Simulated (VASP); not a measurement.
TiCl2:

```
Ti Cl
1.0
     0.00000    3.32643    3.32643
     3.32643    0.00000    3.32643
     3.32643    3.32643    0.00000
Ti Cl
1 2
Direct
  0.00000 0.00000 0.00000
  0.25000 0.25000 0.25000
  0.75000 0.75000 0.75000
```

Base run:

```yaml
Program: VASP 6.6.1
Functional: PBE
Potentials_or_basis: VASP PAW PBE potentials, release 64 (Ti_sv, Cl)
Cutoff: 500 eV
k_mesh: 6 × 6 × 6
Occupations: gaussian, width 0.02 eV
Spin: no spin polarisation
Hubbard_terms: Ti d U = 4.0 eV
```

Its results: band gap on the k mesh zero (bands 13 and 14 overlap by 0.27 eV); pressure -6.6 GPa.

Task: The run is repeated on the same cell with these changes: spin from no spin polarisation to collinear spin; further incar settings from ALGO = Normal; EDIFF = 1e-06; NBANDS = 20 to ALGO = Normal; EDIFF = 1e-06; NBANDS = 24. What comes out?

Result: Band gap on the k mesh 3.05 eV (least direct gap 3.33 eV); pressure -4.2 GPa; net moment 2.00 μB per cell; site moments Ti +1.74; Cl -0.02 μB.

Caveats: the cell stands under tension; U without spin polarisation on a metal has little footing (at least some runs).

A k mesh can miss the band edges.

Of two timed runs behind this (PBE+U single point; inputs of 3 atoms), the shorter took 13 s of wall time and the longer 62 s, on one MPI rank of Intel Xeon 8481C. Launch command: `mpirun -np 1 vasp_std > vasp.out`. The hosts were shared, so the times are rough.
